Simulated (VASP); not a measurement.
# Sr2V (Fm-3m) in VASP: further runs

Runs on Sr2V. Level: PBE. Tasks: single point.

Everything below comes from runs of VASP 6.6.1. Logs are shortened: lines on timing, memory, paths and dates and some standing lists are left out, and cuts for length are marked.

## 1. The cell of the first run

It takes space group Fm-3m (No. 225, cubic). Conventional cell: a = 7.165 Å, b = 7.165 Å, c = 7.165 Å, α = 90.00°, β = 90.00°, γ = 90.00°. Within 4.1 Å of Sr (site symmetry -43m) lie 4 V at 3.10 Å and 6 Sr at 3.58 Å. V (site symmetry m-3m) has 8 Sr at 3.10 Å within 4.1 Å.

The cell was generated, and may not be a known phase.

## 2. Single point, PBE, collinear spin, ferromagnetic start

File INCAR:

```
SYSTEM = Sr2V
PREC = Accurate
ENCUT = 520
EDIFF = 1E-6
ISMEAR = 0
SIGMA = 0.1
LREAL = .False.
LASPH = .True.
NELM = 150
ALGO = Fast
ISIF = 2
LWAVE = .False.
LCHARG = .False.
ISPIN = 2
MAGMOM = 0 0 2
LORBIT = 11
LMAXMIX = 4
GGA = PE
NBANDS = 28
```

File KPOINTS:

```
regular mesh
0
Gamma
  4 4 4
  0 0 0
```

File POSCAR:

```
Sr2V
1.0
    0.0000000000      3.5827003500      3.5827003500
    3.5827003500      0.0000000000      3.5827003500
    3.5827003500      3.5827003500      0.0000000000
Sr V
2 1
Direct
    0.2500000000      0.2500000000      0.2500000000
    0.7500000000      0.7500000000      0.7500000000
    0.0000000000      0.0000000000      0.0000000000
```

Potentials or basis: VASP PAW PBE potentials, release 64 (Sr_sv, V_sv).

Command:

```
$ cat potpaw_PBE.64/Sr_sv/POTCAR potpaw_PBE.64/V_sv/POTCAR > POTCAR
$ mpirun -np 1 vasp_std > vasp.out
```

OUTCAR:

```text
SYSTEM = Sr2V
   PREC = Accurate
   ENCUT = 520
   EDIFF = 1E-6
   ISMEAR = 0
   LREAL = .False.
   LASPH = .True.
   NELM = 150
   ISIF = 2
   ISPIN = 2
   LORBIT = 11
   GGA = PE

 ion  position               nearest neighbor table
   1  0.250  0.250  0.250-   3 3.10   3 3.10   3 3.10   3 3.10   2 3.58   2 3.58   2 3.58   2 3.58
                             2 3.58   2 3.58
   2  0.750  0.750  0.750-   3 3.10   3 3.10   3 3.10   3 3.10   1 3.58   1 3.58   1 3.58   1 3.58
                             1 3.58   1 3.58
   3  0.000  0.000  0.000-   1 3.10   2 3.10   2 3.10   2 3.10   2 3.10   1 3.10   1 3.10   1 3.10

  LATTYP: Found a face centered cubic cell.
 ALAT       =     7.1654007000

  Lattice vectors:

 A1 = (   0.0000000000,   3.5827003500,   3.5827003500)
 A2 = (   3.5827003500,   0.0000000000,   3.5827003500)
 A3 = (   3.5827003500,   3.5827003500,   0.0000000000)

Analysis of symmetry for initial positions (statically):
=====================================================================
 Subroutine PRICEL returns:
 Original cell was already a primitive cell.

 Routine SETGRP: Setting up the symmetry group for a
 face centered cubic supercell.

 Subroutine GETGRP returns: Found 48 space group operations
 (whereof 48 operations were pure point group operations)
 out of a pool of 48 trial point group operations.

The static configuration has the point symmetry O_h .

Analysis of symmetry for dynamics (positions and initial velocities):
=====================================================================
 Subroutine PRICEL returns:
 Original cell was already a primitive cell.

 Routine SETGRP: Setting up the symmetry group for a
 face centered cubic supercell.

 Subroutine GETGRP returns: Found 48 space group operations
 (whereof 48 operations were pure point group operations)
 out of a pool of 48 trial point group operations.

The dynamic configuration has the point symmetry O_h .

Analysis of structural, dynamic, and magnetic symmetry:
=====================================================================
 Subroutine PRICEL returns:
 Original cell was already a primitive cell.

 Routine SETGRP: Setting up the symmetry group for a
 face centered cubic supercell.

 Subroutine GETGRP returns: Found 48 space group operations
 (whereof 48 operations were pure point group operations)
 out of a pool of 48 trial point group operations.

The overall configuration has the point symmetry O_h .

 Subroutine INISYM returns: Found 48 space group operations
 (whereof 48 operations are pure point group operations),
 and found     1 'primitive' translations

----------------------------------------------------------------------------------------

                                     Primitive cell

  volume of cell :      91.9732

  direct lattice vectors                    reciprocal lattice vectors
     0.000000000  3.582700350  3.582700350    -0.139559536  0.139559536  0.139559536
     3.582700350  0.000000000  3.582700350     0.139559536 -0.139559536  0.139559536
     3.582700350  3.582700350  0.000000000     0.139559536  0.139559536 -0.139559536

  length of vectors
     5.066703425  5.066703425  5.066703425     0.241724208  0.241724208  0.241724208

  position of ions in fractional coordinates (direct lattice)
     0.250000000  0.250000000  0.250000000
     0.750000000  0.750000000  0.750000000
     0.000000000  0.000000000  0.000000000

  ion indices of the primitive-cell ions
   primitive index   ion index
                 1           1
                 2           2
                 3           3

----------------------------------------------------------------------------------------

 KPOINTS: regular mesh

Automatic generation of k-mesh.
 Grid dimensions read from file:
 generate k-points for:    4    4    4

 Generating k-lattice:

  Cartesian coordinates                     Fractional coordinates (reciprocal lattice)
    -0.034889884  0.034889884  0.034889884     0.250000000  0.000000000  0.000000000
     0.034889884 -0.034889884  0.034889884     0.000000000  0.250000000  0.000000000
     0.034889884  0.034889884 -0.034889884     0.000000000  0.000000000  0.250000000

  Length of vectors
     0.060431052  0.060431052  0.060431052

  Shift w.r.t. Gamma in fractional coordinates (k-lattice)
     0.000000000  0.000000000  0.000000000

 Subroutine IBZKPT returns following result:
 ===========================================

 Found      8 irreducible k-points:

 Following reciprocal coordinates:
            Coordinates               Weight
  0.000000  0.000000  0.000000      1.000000
  0.250000  0.000000  0.000000      8.000000
  0.500000  0.000000  0.000000      4.000000
  0.250000  0.250000  0.000000      6.000000
  0.500000  0.250000  0.000000     24.000000
 -0.250000  0.250000  0.000000     12.000000
  0.500000  0.500000  0.000000      3.000000
 -0.250000  0.500000  0.250000      6.000000
   k-points           NKPTS =      8   k-points in BZ     NKDIM =      8   number of bands    NBANDS=     28
   number of dos      NEDOS =    301   number of ions     NIONS =      3
   total plane-waves  NPLWV =  64000
   dimension x,y,z NGX =    40 NGY =   40 NGZ =   40
   dimension x,y,z NGXF=    80 NGYF=   80 NGZF=   80
   ions per type =               2   1
   NGX,Y,Z   is equivalent  to a cutoff of  13.12, 13.12, 13.12 a.u.
   NGXF,Y,Z  is equivalent  to a cutoff of  26.25, 26.25, 26.25 a.u.
 SYSTEM =  Sr2V
   PREC   = accura    normal or accurate (medium, high low for compatibility)
   ISTART =      0    job   : 0-new  1-cont  2-samecut
   ICHARG =      2    charge: 1-file 2-atom 10-const
   ISPIN  =      2    spin polarized calculation?
   LNONCOLLINEAR =      F non collinear calculations
   LSORBIT =      F    spin-orbit coupling
   LASPH  =      T    aspherical Exc in radial PAW
   ENCUT  =  520.0 eV  38.22 Ry    6.18 a.u.   9.42  9.42  9.42*2*pi/ulx,y,z
   NELM   =    150;   NELMIN=  2; NELMDL= -5     # of ELM steps
   EDIFF  = 0.1E-05   stopping-criterion for ELM
   LREAL  =      F    real-space projection
   EDIFFG = 0.1E-04   stopping-criterion for IOM
   NSW    =      0    number of steps for IOM
   IBRION =     -1    ionic relax: 0-MD 1-quasi-New 2-CG
   NFREE  =      0    steps in history (QN), initial steepest desc. (CG)
   ISIF   =      2    stress and relaxation
   ISYM   =      2    0-nonsym 1-usesym 2-fastsym
   POTIM  = 0.5000    time-step for ionic-motion
   TEBEG  =    0.0;   TEEND  =   0.0 temperature during run
   PSTRESS=    0.0 pullay stress
   NELECT =      33.0000    total number of electrons
   NUPDOWN=      -1.0000    fix difference up-down
   EMIN   =  10.00;   EMAX   =-10.00  energy-range for DOS
   EFERMI =   0.00;   METHOD = LEGACY
   ISMEAR =     0;   SIGMA  =   0.10  broadening in eV -4-tet -1-fermi 0-gaus
   EFERMI_NEDOS =   21; number of points for ismear=-14 and -15
   IALGO  =     68    algorithm
   IMIX   =      4    mixing-type and parameters
     AMIX     =   0.40;   BMIX     =  1.00
     AMIX_MAG =   1.60;   BMIX_MAG =  1.00
  volume/ion in A,a.u.               =      30.66       206.89
  Fermi-wavevector in a.u.,A,eV,Ry     =   1.163302  2.198321 18.412365  1.353271
  Thomas-Fermi vector in A             =   2.299853
   LORBIT       =     11    0 simple, 1 ext, 2 COOP (PROOUT), +10 PAW based schemes
   GGA     = PE    functional components
   LHFCALC =     F    Hartree Fock is set to
   AEXX    =    0.0000 exact exchange contribution
   IVDW    =     0    specifies the selected vdW correction
   LEPSILON=     F    determine dielectric tensor
   LRPA    =     F    only Hartree local field effects (RPA)
 spin polarized calculation
 RMM-DIIS sequential band-by-band and
 Gauss-broadening in eV      SIGMA  =   0.10
  energy-cutoff  :      520.00
  volume of cell :       91.97
 maximum number of plane-waves:      2493
 NGX is ok and might be reduce to    40

 number of electron      33.0000008 magnetization       4.6939491

 Free energy of the ion-electron system (eV)
  ---------------------------------------------------
  ext. energy  EPLUGINS =         0.00000000
  ---------------------------------------------------
  free energy    TOTEN  =        -8.77534879 eV

  energy without entropy =       -8.76502562  energy(sigma->0) =       -8.77018720

 E-fermi :   3.5578     XC(G=0):  -9.0732

 val. band max:        3.3904836261   @ k =   0.5000   0.5000   0.0000
 cond. band min:       3.5623584743   @ k =  -0.2500   0.2500   0.0000
 fundamental gap:      0.1718748481
 Fermi energy:         3.5577697852

 spin component 1

 k-point     1 :       0.0000    0.0000    0.0000
  band No.  band energies     occupation
      1     -60.7695      1.00000
      2     -34.7136      1.00000
      3     -34.7136      1.00000
      4     -34.7136      1.00000
      5     -32.0006      1.00000
      6     -31.8601      1.00000
[... 20 lines left out ...]
     27      10.1093      0.00000
[... 194 lines left out ...]
      5     -31.9256      1.00000
      6     -31.9256      1.00000
[... 20 lines left out ...]
     27       7.9696      0.00000
     28       8.8521      0.00000
 Fermi energy:         3.5577697852

 spin component 2

 k-point     1 :       0.0000    0.0000    0.0000
  band No.  band energies     occupation
      1     -57.8773      1.00000
      2     -31.8987      1.00000
      3     -31.8348      1.00000
      4     -31.8348      1.00000
      5     -31.8348      1.00000
      6     -31.7633      1.00000
[... 20 lines left out ...]
     27      10.2669      0.00000
[... 195 lines left out ...]
      6     -31.7405      1.00000
[... 20 lines left out ...]
     27       8.6959      0.00000
     28       9.0317      0.00000

------------------------ aborting loop because EDIFF is reached ----------------------------------------

  FORCE on cell =-STRESS in cart. coord.  units (eV):
  Direction    XX          YY          ZZ          XY          YZ          ZX
  --------------------------------------------------------------------------------------
  -------------------------------------------------------------------------------------
  Total        5.6779638      5.6779638      5.6779638      0.0000000      0.0000000     -0.0000000
  in kB       98.9103518     98.9103518     98.9103518      0.0000000      0.0000000     -0.0000000
  external PRESSURE =      98.9103518 kB  Pullay stress =       0.0000000 kB

 VOLUME and BASIS-vectors are now :
 -----------------------------------------------------------------------------
  energy-cutoff  :      520.00
  volume of cell :       91.97
      direct lattice vectors                 reciprocal lattice vectors
     0.000000000  3.582700350  3.582700350    -0.139559536  0.139559536  0.139559536
     3.582700350  0.000000000  3.582700350     0.139559536 -0.139559536  0.139559536
     3.582700350  3.582700350  0.000000000     0.139559536  0.139559536 -0.139559536

 POSITION                                       TOTAL-FORCE (eV/Angst)
 -----------------------------------------------------------------------------------
      1.79135      1.79135      1.79135        -0.000000     -0.000000      0.000000
      5.37405      5.37405      5.37405         0.000000      0.000000      0.000000
      0.00000      0.00000      0.00000        -0.000000     -0.000000     -0.000000
 -----------------------------------------------------------------------------------
    total drift:                               -0.000000     -0.000000      0.000000

  FREE ENERGIE OF THE ION-ELECTRON SYSTEM (eV)
  ---------------------------------------------------
  free  energy   TOTEN  =        -8.7753487938 eV

  energy  without entropy=       -8.7650256151  energy(sigma->0) =       -8.77018720

 total charge

# of ion       s       p       d       tot
------------------------------------------
    1        2.072   5.720   0.317   8.109
    2        2.072   5.720   0.317   8.109
    3        2.363   6.028   3.213  11.605
--------------------------------------------------
tot          6.507  17.468   3.848  27.823

 magnetization (x)

# of ion       s       p       d       tot
------------------------------------------
    1        0.011   0.029   0.121   0.161
    2        0.011   0.029   0.121   0.161
    3        0.068   0.036   3.038   3.143
--------------------------------------------------
tot          0.090   0.093   3.281   3.464
```

Wall time 1.8 min (1 thread of AMD EPYC 7R13 (Zen 3), shared host); peak memory 0.25 GiB.

What came out:

- Free energy: -8.7753 eV
- Pressure: 9.9 GPa
- Net moment: 4.69 μB per cell
- Site moments: Sr +0.16; V +3.14 μB
- Valence electrons inside the program's atomic spheres: Sr 8.11; V 11.61

Caveat: the k points lie up to 0.38 Å⁻¹ apart.

## 3. Single point, PBE, collinear spin, ferromagnetic start

This run uses another cell than the first one, of 43.29 Å³/atom.

File INCAR:

```
PREC = Accurate
ENCUT = 520
EDIFF = 1E-7
ISMEAR = 0
SIGMA = 0.1
LREAL = F
LASPH = T
NELM = 150
ALGO = Normal
ISIF = 2
LWAVE = F
LCHARG = T
ISPIN = 2
MAGMOM = 0 0 2
LORBIT = 11
LMAXMIX = 4
GGA = PE
LELF = T
LVHAR = T
NBANDS = 28
```

File KPOINTS:

```
regular mesh
0
Gamma
  4 4 4
```

File POSCAR:

```
Sr2V
1.0
    0.0000000000      4.0193045637      4.0193045637
    4.0193045637      0.0000000000      4.0193045637
    4.0193045637      4.0193045637      0.0000000000
Sr V
2 1
Direct
    0.2500000000      0.2500000000      0.2500000000
    0.7500000000      0.7500000000      0.7500000000
    0.0000000000      0.0000000000      0.0000000000
```

Potentials or basis: VASP PAW PBE potentials, release 64 (Sr_sv, V_sv).

Command:

```
$ cat potpaw_PBE.64/Sr_sv/POTCAR potpaw_PBE.64/V_sv/POTCAR > POTCAR
$ mpirun -np 1 vasp_std > vasp.out
```

Wall time 2.2 min (1 thread of AMD EPYC 7R13 (Zen 3), shared host); peak memory 0.29 GiB.

It converged, with:

- Free energy: -9.7032 eV
- Pressure: 0.1 GPa
- Net moment: 5.05 μB per cell
- Site moments: Sr +0.12; V +3.17 μB
- Valence electrons inside the program's atomic spheres: Sr 7.96; V 11.43

Levels at points of the mesh, in eV from the Fermi level:
Spin up:
```
           k point  band 15  band 16  band 17  band 18  band 19  band 20  band 21  band 22  band 23  band 24
(0.00, 0.00, 0.00)    -0.62    -0.34    -0.34    -0.34     0.11     0.11     0.11     2.07     2.07     3.68
(0.50, 0.00, 0.00)    -0.54    -0.47    -0.47    -0.32    -0.32     0.65     0.65     2.45     2.50     2.50
(0.50, 0.50, 0.00)    -1.00    -0.95    -0.32    -0.32    -0.03     0.94     0.94     1.46     1.59     2.09
```
Spin down:
```tsv
k point	band 12	band 13	band 14	band 15	band 16	band 17
(0.00, 0.00, 0.00)	-17.92	-3.28	0.77	0.77	0.80	0.80
(0.50, 0.00, 0.00)	-17.99	-1.58	-1.01	1.19	1.19	1.46
(0.50, 0.50, 0.00)	-17.88	-1.03	-0.79	-0.13	0.43	1.88
```
